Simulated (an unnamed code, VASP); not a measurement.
Lu3AlAs4: VASP beside the unnamed code

The input INCAR:

```
ALGO = Normal
EDIFF = 1E-6
ENCUT = 510
GGA = PE
GGA_COMPAT = False
ISIF = 2
ISMEAR = -1
LASPH = True
LCHARG = False
LREAL = False
LWAVE = False
NBANDS = 79
NELM = 120
PREC = Accurate
SIGMA = 0.02
```

File KPOINTS:

```
k-points
0
Gamma
  4 4 4
```

Contents of POSCAR:

```
Lu3AlAs4
1.0
    5.5876776036      0.0000000000      0.0000000000
    0.0000000000      5.5876776036      0.0000000000
    0.0000000000      0.0000000000      5.5876776036
Al As Lu
1 4 3
Direct
    0.0000000000      0.0000000000      0.0000000000
    0.5000000000      0.5000000000      0.5000000000
    0.0000000000      0.0000000000      0.5000000000
    0.0000000000      0.5000000000      0.0000000000
    0.5000000000      0.0000000000      0.0000000000
    0.5000000000      0.5000000000      0.0000000000
    0.5000000000      0.0000000000      0.5000000000
    0.0000000000      0.5000000000      0.5000000000
```

Input for the unnamed code:

```yaml
crystal:
  lattice:
    - [5.5876776036, 0.0, 0.0]
    - [0.0, 5.5876776036, 0.0]
    - [0.0, 0.0, 5.5876776036]
  atoms:
    - { symbol: Al, position: [0.0, 0.0, 0.0] }
    - { symbol: As, position: [0.5, 0.5, 0.5] }
    - { symbol: Lu, position: [0.5, 0.5, 0.0] }
    - { symbol: As, position: [0.0, 0.0, 0.5] }
    - { symbol: Lu, position: [0.5, 0.0, 0.5] }
    - { symbol: As, position: [0.0, 0.5, 0.0] }
    - { symbol: Lu, position: [0.0, 0.5, 0.5] }
    - { symbol: As, position: [0.5, 0.0, 0.0] }
kpoints:
  mp_grid: { grid: [4, 4, 4] }
hamiltonian:
  xc: pbe
scf:
  occupations: { method: fermi_dirac, width: 0.02 }
  n_extra_bands: 6
output:
  forces: true
  stress: true
  eigenvalues: true
```

Alike in both runs: task single point; functional PBE; k mesh 4 × 4 × 4; occupations fermi-dirac, width 0.02 eV; no spin polarisation.

|  | VASP | unnamed code |
| --- | --- | --- |
| version | VASP 6.6.1 | unnamed code |
| potentials or method | VASP PAW PBE potentials, release 64 (Al, As_d, Lu) | plane waves, PAW |
| plane-wave cutoff (eV) | 510 | 420 |
| valence electrons in the cell | 138 | 138 |

VASP gave:

- pressure (GPa): 2.6

Problem. What did the unnamed code give for the same quantities?

Solution. Pressure (GPa): 2.3.

Spin-orbit coupling is off throughout.

How long it took:

- unnamed code: 6.6 s of wall time on 2 threads of an Arm Neoverse V1, started by `dft run input.yaml --threads 2 --pin off --max-ram 3686MiB --backend cpu --events-out ev --progress --plain --runs-dir out`.

Each run was timed once on a shared host, so it is rough. A time includes anything else that the run computed. The unnamed code was a development build. These times show the scale of the cost.
